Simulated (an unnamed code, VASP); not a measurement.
**Two plane-wave programs on Al2Cu**

```
Al Cu
1.0
     4.40960    0.00000    0.00000
     0.00000    4.40960    0.00000
     0.00000    0.00000    2.80780
Al Cu
2 1
Direct
  0.50000 0.00000 0.50000
  0.00000 0.50000 0.50000
  0.00000 0.00000 0.00000
```

Alike in both runs: task single point; functional PBE; k mesh 10 × 10 × 14; occupations gaussian, width 0.15 eV; no spin polarisation.

|  | VASP | unnamed code |
| --- | --- | --- |
| version | VASP 6.6.1 | unnamed code |
| potentials or method | VASP PAW PBE potentials, release 64 (Al, Cu) | scalar-relativistic, plane waves, PAW |
| plane-wave cutoff (eV) | 520 | 520 |
| valence electrons in the cell | 17 | 25 |

The unnamed code gave:

```
gap on the k mesh at the Fermi level (eV)                     : none
pressure (GPa)                                                : -6.7
traceless stress, the component that is largest in VASP (GPa) : 2.33
```

**Question.** What did VASP give for the same quantities?

**Answer.** gap on the k mesh at the Fermi level (eV): none; pressure (GPa): -7.0; traceless stress, the component that is largest in VASP (GPa): 2.28.

A gap of «none» marks a metal or a gap that the smearing closes. VASP's potentials hold 17 valence electrons a cell and the unnamed code's 25, so a difference there can come from the potentials and not from the codes.

Run times:

|  | VASP | unnamed code |
| --- | --- | --- |
| wall time | not given | 17 s |
| run on | 1 core | 2 threads |
| processor | Intel Xeon Platinum 8559C (Emerald Rapids) | Arm Neoverse N1 |
| launch command | `mpirun -np 1 vasp_std > vasp.out` | `dft run input.yaml --threads 2 --pin off --max-ram 4096MiB --backend cpu --events-out ev --progress --plain --runs-dir out` |

Each run was timed once on a shared host, so it is rough. A time includes anything else that the run computed. The unnamed code was a development build.
